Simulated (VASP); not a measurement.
# BN (Fm-3m) in VASP: settings compared

The runs below take BN through single point, with PBEsol, PBE, r2SCAN.

Program: VASP 6.6.1. These are calculated values, not measurements. Logs are shortened: lines on timing, memory, paths and dates and some standing lists are left out, and cuts for length are marked.

### Step 1. The cell of the first run

It takes space group Fm-3m (No. 225, cubic). Conventional cell: a = 3.492 Å, b = 3.492 Å, c = 3.492 Å, α = 90.00°, β = 90.00°, γ = 90.00°. B (site symmetry m-3m) has 6 N at 1.75 Å within 2.3 Å. N (site symmetry m-3m) has 6 B at 1.75 Å within 2.3 Å.

### Step 2. Single point, PBEsol

INCAR

```
SYSTEM = BN
  ALGO = Normal
  EDIFF = 1E-6
  ENCUT = 600
  GGA = PS
  GGA_COMPAT = .False.
  ISIF = 2
  ISMEAR = 0
  LASPH = .True.
  LCHARG = .True.
  LELF = .True.
  LREAL = .False.
  LVHAR = .True.
  LWAVE = .False.
  NBANDS = 11
  NELM = 120
  PREC = Accurate
  SIGMA = 0.01
```

KPOINTS

```
k-points
0
Gamma
  6 6 6
  0 0 0
```

POSCAR

```
BN
1.0
    0.0000000000      1.7458259350      1.7458259350
    1.7458259350      0.0000000000      1.7458259350
    1.7458259350      1.7458259350      0.0000000000
B N
1 1
Direct
    0.0000000000      0.0000000000      0.0000000000
    0.5000000000      0.5000000000      0.5000000000
```

Potentials or basis: VASP PAW PBE potentials, release 64 (B, N).

Command:

```console
$ cat potpaw_PBE.64/B/POTCAR potpaw_PBE.64/N/POTCAR > POTCAR
$ mpirun -np 1 vasp_std > vasp.out
```

OUTCAR:

```text
SYSTEM = BN
   EDIFF = 1E-6
   ENCUT = 600
   GGA = PS
   ISIF = 2
   ISMEAR = 0
   LASPH = .True.
   LREAL = .False.
   NELM = 120
   PREC = Accurate

 ion  position               nearest neighbor table
   1  0.000  0.000  0.000-   2 1.75   2 1.75   2 1.75   2 1.75   2 1.75   2 1.75
   2  0.500  0.500  0.500-   1 1.75   1 1.75   1 1.75   1 1.75   1 1.75   1 1.75

  LATTYP: Found a face centered cubic cell.
 ALAT       =     3.4916518700

  Lattice vectors:

 A1 = (   0.0000000000,   1.7458259350,   1.7458259350)
 A2 = (   1.7458259350,   0.0000000000,   1.7458259350)
 A3 = (   1.7458259350,   1.7458259350,   0.0000000000)

Analysis of symmetry for initial positions (statically):
=====================================================================
 Subroutine PRICEL returns:
 Original cell was already a primitive cell.

 Routine SETGRP: Setting up the symmetry group for a
 face centered cubic supercell.

 Subroutine GETGRP returns: Found 48 space group operations
 (whereof 48 operations were pure point group operations)
 out of a pool of 48 trial point group operations.

The static configuration has the point symmetry O_h .

Analysis of symmetry for dynamics (positions and initial velocities):
=====================================================================
 Subroutine PRICEL returns:
 Original cell was already a primitive cell.

 Routine SETGRP: Setting up the symmetry group for a
 face centered cubic supercell.

 Subroutine GETGRP returns: Found 48 space group operations
 (whereof 48 operations were pure point group operations)
 out of a pool of 48 trial point group operations.

The dynamic configuration has the point symmetry O_h .

 Subroutine INISYM returns: Found 48 space group operations
 (whereof 48 operations are pure point group operations),
 and found     1 'primitive' translations

----------------------------------------------------------------------------------------

                                     Primitive cell

  volume of cell :      10.6422

  direct lattice vectors                    reciprocal lattice vectors
     0.000000000  1.745825935  1.745825935    -0.286397395  0.286397395  0.286397395
     1.745825935  0.000000000  1.745825935     0.286397395 -0.286397395  0.286397395
     1.745825935  1.745825935  0.000000000     0.286397395  0.286397395 -0.286397395

  length of vectors
     2.468970715  2.468970715  2.468970715     0.496054839  0.496054839  0.496054839

  position of ions in fractional coordinates (direct lattice)
     0.000000000  0.000000000  0.000000000
     0.500000000  0.500000000  0.500000000

  ion indices of the primitive-cell ions
   primitive index   ion index
                 1           1
                 2           2

----------------------------------------------------------------------------------------

 KPOINTS: k-points

Automatic generation of k-mesh.
 Grid dimensions read from file:
 generate k-points for:    6    6    6

 Generating k-lattice:

  Cartesian coordinates                     Fractional coordinates (reciprocal lattice)
    -0.047732899  0.047732899  0.047732899     0.166666667  0.000000000  0.000000000
     0.047732899 -0.047732899  0.047732899     0.000000000  0.166666667  0.000000000
     0.047732899  0.047732899 -0.047732899     0.000000000  0.000000000  0.166666667

  Length of vectors
     0.082675807  0.082675807  0.082675807

  Shift w.r.t. Gamma in fractional coordinates (k-lattice)
     0.000000000  0.000000000  0.000000000

 Subroutine IBZKPT returns following result:
 ===========================================

 Found     16 irreducible k-points:

 Following reciprocal coordinates:
            Coordinates               Weight
  0.000000  0.000000  0.000000      1.000000
  0.166667  0.000000  0.000000      8.000000
  0.333333  0.000000  0.000000      8.000000
  0.500000  0.000000  0.000000      4.000000
  0.166667  0.166667  0.000000      6.000000
  0.333333  0.166667  0.000000     24.000000
[... 8 lines left out ...]
 -0.333333  0.333333  0.166667     24.000000
 -0.333333  0.500000  0.166667     12.000000
   k-points           NKPTS =     16   k-points in BZ     NKDIM =     16   number of bands    NBANDS=     11
   number of dos      NEDOS =    301   number of ions     NIONS =      2
   total plane-waves  NPLWV =   8000
   dimension x,y,z NGX =    20 NGY =   20 NGZ =   20
   dimension x,y,z NGXF=    40 NGYF=   40 NGZF=   40
   ions per type =               1   1
   NGX,Y,Z   is equivalent  to a cutoff of  13.47, 13.47, 13.47 a.u.
   NGXF,Y,Z  is equivalent  to a cutoff of  26.93, 26.93, 26.93 a.u.
 SYSTEM =  BN
   PREC   = accura    normal or accurate (medium, high low for compatibility)
   ISTART =      0    job   : 0-new  1-cont  2-samecut
   ICHARG =      2    charge: 1-file 2-atom 10-const
   ISPIN  =      1    spin polarized calculation?
   LNONCOLLINEAR =      F non collinear calculations
   LSORBIT =      F    spin-orbit coupling
   LASPH  =      T    aspherical Exc in radial PAW
   ENCUT  =  600.0 eV  44.10 Ry    6.64 a.u.   4.93  4.93  4.93*2*pi/ulx,y,z
   NELM   =    120;   NELMIN=  2; NELMDL= -5     # of ELM steps
   EDIFF  = 0.1E-05   stopping-criterion for ELM
   LREAL  =      F    real-space projection
   EDIFFG = 0.1E-04   stopping-criterion for IOM
   NSW    =      0    number of steps for IOM
   IBRION =     -1    ionic relax: 0-MD 1-quasi-New 2-CG
   NFREE  =      0    steps in history (QN), initial steepest desc. (CG)
   ISIF   =      2    stress and relaxation
   ISYM   =      2    0-nonsym 1-usesym 2-fastsym
   POTIM  = 0.5000    time-step for ionic-motion
   TEBEG  =    0.0;   TEEND  =   0.0 temperature during run
   PSTRESS=    0.0 pullay stress
   NELECT =       8.0000    total number of electrons
   NUPDOWN=      -1.0000    fix difference up-down
   EMIN   =  10.00;   EMAX   =-10.00  energy-range for DOS
   EFERMI =   0.00;   METHOD = LEGACY
   ISMEAR =     0;   SIGMA  =   0.01  broadening in eV -4-tet -1-fermi 0-gaus
   EFERMI_NEDOS =   21; number of points for ismear=-14 and -15
   IALGO  =     38    algorithm
   IMIX   =      4    mixing-type and parameters
     AMIX     =   0.40;   BMIX     =  1.00
     AMIX_MAG =   1.60;   BMIX_MAG =  1.00
  volume/ion in A,a.u.               =       5.32        35.91
  Fermi-wavevector in a.u.,A,eV,Ry     =   1.488540  2.812933 30.147133  2.215752
  Thomas-Fermi vector in A             =   2.601562
   LORBIT       =      0    0 simple, 1 ext, 2 COOP (PROOUT), +10 PAW based schemes
   GGA     = PS    functional components
   LHFCALC =     F    Hartree Fock is set to
   AEXX    =    0.0000 exact exchange contribution
   IVDW    =     0    specifies the selected vdW correction
   LEPSILON=     F    determine dielectric tensor
   LRPA    =     F    only Hartree local field effects (RPA)
 non-spin polarized calculation
 Gauss-broadening in eV      SIGMA  =   0.01
  energy-cutoff  :      600.00
  volume of cell :       10.64
 maximum number of plane-waves:       366
   NGX =  9   NGY =  9   NGZ =  9

 number of electron       8.0000001 magnetization

 Free energy of the ion-electron system (eV)
  ---------------------------------------------------
  ext. energy  EPLUGINS =         0.00000000
  ---------------------------------------------------
  free energy    TOTEN  =       -14.96407903 eV

  energy without entropy =      -14.96407903  energy(sigma->0) =      -14.96407903

 E-fermi :  10.5143     XC(G=0): -13.8825

 val. band max:       10.4435258816   @ k =  -0.1667   0.1667   0.0000
 cond. band min:      11.6563068999   @ k =   0.5000   0.5000   0.0000
 fundamental gap:      1.2127810182
 Fermi energy:        10.5143045170

 k-point     1 :       0.0000    0.0000    0.0000
  band No.  band energies     occupation
      1     -12.1508      2.00000
      2       9.5110      2.00000
      3       9.5110      2.00000
      4       9.5110      2.00000
      5      19.6818      0.00000
      6      22.4616      0.00000
      7      22.4616      0.00000
      8      22.4616      0.00000
      9      28.8220      0.00000
     10      28.8220      0.00000
     11      28.8220      0.00000

 k-point     2 :       0.1667    0.0000    0.0000
  band No.  band energies     occupation
      1     -11.3717      2.00000
      2       6.5720      2.00000
      3       9.4678      2.00000
      4       9.4678      2.00000
      5      19.7864      0.00000
      6      20.2438      0.00000
      7      20.2438      0.00000
      8      22.4945      0.00000
      9      27.8490      0.00000
     10      30.7296      0.00000
     11      30.7296      0.00000

 k-point     3 :       0.3333    0.0000    0.0000
  band No.  band energies     occupation
      1      -9.1486      2.00000
      2       1.2192      2.00000
      3       9.5620      2.00000
      4       9.5620      2.00000
      5      16.9877      0.00000
      6      16.9877      0.00000
      7      18.2732      0.00000
      8      23.7230      0.00000
      9      30.0277      0.00000
     10      35.8136      0.00000
     11      35.8136      0.00000

 k-point     4 :       0.5000    0.0000    0.0000
  band No.  band energies     occupation
      1      -6.9155      2.00000
      2      -2.2708      2.00000
      3       9.7415      2.00000
      4       9.7415      2.00000
      5      15.5566      0.00000
      6      15.5566      0.00000
      7      17.6104      0.00000
      8      24.1387      0.00000
      9      32.8808      0.00000
     10      38.5428      0.00000
     11      42.1075      0.00000

 k-point     5 :       0.1667    0.1667    0.0000
  band No.  band energies     occupation
      1     -11.1069      2.00000
      2       7.9735      2.00000
      3       7.9735      2.00000
      4       8.2760      2.00000
      5      17.1449      0.00000
      6      21.3292      0.00000
      7      22.6978      0.00000
      8      22.6978      0.00000
      9      24.2283      0.00000
     10      33.4253      0.00000
     11      33.4253      0.00000
[... 99 lines left out ...]
 k-point    13 :       0.5000    0.5000    0.0000
  band No.  band energies     occupation
      1      -4.0412      2.00000
      2      -1.6120      2.00000
      3       4.7101      2.00000
      4       4.7101      2.00000
      5      11.6563      0.00000
      6      18.9750      0.00000
      7      25.0403      0.00000
      8      25.0403      0.00000
      9      26.6648      0.00000
     10      42.9685      0.00000
     11      45.8548      0.00000

 k-point    14 :       0.5000    0.3333    0.1667
  band No.  band energies     occupation
      1      -7.1732      2.00000
      2       2.1126      2.00000
      3       3.4573      2.00000
      4       6.6380      2.00000
      5      15.2094      0.00000
      6      19.3853      0.00000
      7      23.0531      0.00000
      8      24.2412      0.00000
      9      26.6146      0.00000
     10      37.7557      0.00000
     11      40.7288      0.00000

 k-point    15 :      -0.3333    0.3333    0.1667
  band No.  band energies     occupation
      1      -5.0489      2.00000
      2      -0.5077      2.00000
      3       2.9240      2.00000
      4       5.3482      2.00000
      5      17.0033      0.00000
      6      17.5852      0.00000
      7      23.5063      0.00000
      8      25.1014      0.00000
      9      30.5309      0.00000
     10      31.3706      0.00000
     11      45.3029      0.00000

 k-point    16 :      -0.3333    0.5000    0.1667
  band No.  band energies     occupation
      1      -3.9157      2.00000
      2      -0.5068      2.00000
      3       2.4297      2.00000
      4       3.6701      2.00000
      5      14.8806      0.00000
      6      21.0970      0.00000
      7      22.8159      0.00000
      8      25.7884      0.00000
      9      26.6091      0.00000
     10      35.1660      0.00000
     11      49.2861      0.00000

------------------------ aborting loop because EDIFF is reached ----------------------------------------

  FORCE on cell =-STRESS in cart. coord.  units (eV):
  Direction    XX          YY          ZZ          XY          YZ          ZX
  --------------------------------------------------------------------------------------
  -------------------------------------------------------------------------------------
  Total       -0.2096901     -0.2096901     -0.2096901      0.0000000     -0.0000000      0.0000000
  in kB      -31.5686303    -31.5686303    -31.5686303      0.0000000     -0.0000000      0.0000000
  external PRESSURE =     -31.5686303 kB  Pullay stress =       0.0000000 kB

 VOLUME and BASIS-vectors are now :
 -----------------------------------------------------------------------------
  energy-cutoff  :      600.00
  volume of cell :       10.64
      direct lattice vectors                 reciprocal lattice vectors
     0.000000000  1.745825935  1.745825935    -0.286397395  0.286397395  0.286397395
     1.745825935  0.000000000  1.745825935     0.286397395 -0.286397395  0.286397395
     1.745825935  1.745825935  0.000000000     0.286397395  0.286397395 -0.286397395

 POSITION                                       TOTAL-FORCE (eV/Angst)
 -----------------------------------------------------------------------------------
      0.00000      0.00000      0.00000        -0.000000      0.000000      0.000000
      1.74583      1.74583      1.74583         0.000000     -0.000000     -0.000000
 -----------------------------------------------------------------------------------
    total drift:                                0.000000      0.000000      0.000000

  FREE ENERGIE OF THE ION-ELECTRON SYSTEM (eV)
  ---------------------------------------------------
  free  energy   TOTEN  =       -14.9640790300 eV

  energy  without entropy=      -14.9640790300  energy(sigma->0) =      -14.96407903
```

Run time: 2.1 s. Hardware: 1 thread of Intel Xeon 6975P-C (Granite Rapids), shared host; peak memory 0.11 GiB.

Results:

```
Free energy            : -14.9641 eV
Pressure               : -3.2 GPa
Band gap on the k mesh : 1.21 eV, indirect (least direct gap 5.82 eV)
```

Levels at points of the mesh, in eV from the valence-band top:
```tsv
k point	band 1	band 2	band 3	band 4	band 5	band 6	band 7	band 8
(0.00, 0.00, 0.00)	-22.59	-0.93	-0.93	-0.93	9.24	12.02	12.02	12.02
(0.50, 0.00, 0.00)	-17.36	-12.71	-0.70	-0.70	5.11	5.11	7.17	13.70
(0.50, 0.50, 0.00)	-14.48	-12.06	-5.73	-5.73	1.21	8.53	14.60	14.60
```

Caveat: the k points lie up to 0.52 Å⁻¹ apart; the PAW data sets were made with another functional, which shifts forces and pressure a little.

(Continued in part 2 of 2.)
